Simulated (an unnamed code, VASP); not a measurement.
## Two plane-wave programs on P

The input INCAR:

```
SYSTEM = P
PREC     = Accurate       ! precision mode
ENCUT    = 520            ! plane-wave cutoff, eV
EDIFF    = 1E-7           ! SCF threshold, eV
ISMEAR   = 0              ! smearing method
SIGMA    = 0.15           ! smearing width, eV
LREAL    = .False.        ! projectors in reciprocal space
LASPH    = .True.         ! aspherical terms in the spheres
NELM     = 60             ! most SCF steps
ALGO     = Normal         ! electronic algorithm
ISIF     = 2              ! what is computed and relaxed
LWAVE    = .False.        ! write WAVECAR
LCHARG   = .False.        ! write CHGCAR
GGA      = PE             ! functional
IVDW     = 12             ! dispersion correction
NBANDS   = 30             ! bands
```

Contents of KPOINTS:

```
Automatic mesh
0
Gamma
  12 12 12
  0 0 0
```

Contents of POSCAR:

```
P
1.0
    0.0000000000     -4.8145205296      0.0000000000
   -4.8145205296      0.0000000000      0.0000000000
    0.0000000000      0.0000000000     -4.8147372170
P
8
Direct
    0.5000000000      0.5000000000      0.4896152172
    0.5000000000      0.5000000000      0.0000000000
    0.0000000000      0.5000000000      0.5000000000
    0.0000000000      0.5000000000      0.0000000000
    0.5000000000      0.0000000000      0.5000000000
    0.5000000000      0.0000000000      0.0000000000
    0.0000000000      0.0000000000      0.5000000000
    0.0000000000      0.0000000000      0.0000000000
```

Input for the unnamed code:

```yaml
crystal:
  lattice:
    - [0.0, -4.8145205296, 0.0]
    - [-4.8145205296, 0.0, 0.0]
    - [0.0, 0.0, -4.814737217]
  atoms:
    - { symbol: P, position: [0.5, 0.5, 0.4896152172] }
    - { symbol: P, position: [0.5, 0.5, 0.0] }
    - { symbol: P, position: [0.0, 0.5, 0.5] }
    - { symbol: P, position: [0.0, 0.5, 0.0] }
    - { symbol: P, position: [0.5, 0.0, 0.5] }
    - { symbol: P, position: [0.5, 0.0, 0.0] }
    - { symbol: P, position: [0.0, 0.0, 0.5] }
    - { symbol: P, position: [0.0, 0.0, 0.0] }
basis:
  ecutwfc: 420
kpoints:
  mp_grid: { grid: [12, 12, 12] }
hamiltonian:
  xc: pbe
  dispersion: d3bj
scf:
  occupations: { method: gaussian, width: 0.15 }
output:
  forces: true
  stress: true
  eigenvalues: true
```

Alike in both runs: task single point; functional PBE; dispersion D3(BJ); k mesh 12 × 12 × 12; occupations gaussian, width 0.15 eV; no spin polarisation.

|  | VASP | unnamed code |
| --- | --- | --- |
| version | VASP 6.6.1 | unnamed code |
| potentials or method | VASP PAW PBE potentials, release 64 (P) | scalar-relativistic, plane waves, PAW |
| plane-wave cutoff (eV) | 520 | 420 |
| valence electrons in the cell | 40 | 40 |

```tsv
	VASP	unnamed code	unnamed code less VASP
gap on the k mesh at the Fermi level (eV)	none	none	-
pressure (GPa)	-0.3	0.0	+0.34
rms of the force components (eV/Å)	0.055	0.056	+0.0009
```

Atom by atom the forces differ by 0.003 eV/Å (rms over components). A gap of «none» marks a metal or a gap that the smearing closes.

Cost of the runs:

- unnamed code: 32 s of wall time on 1 thread of an Intel Xeon Platinum 8488C (Sapphire Rapids), started by `dft run input.yaml --threads 1 --pin off --max-ram 2560MiB --backend cpu --events-out ev --progress --plain --runs-dir out`.

Each run was timed once on a shared host, so it is rough. A time includes anything else that the run computed. The unnamed code was a development build. These times show the scale of the cost.
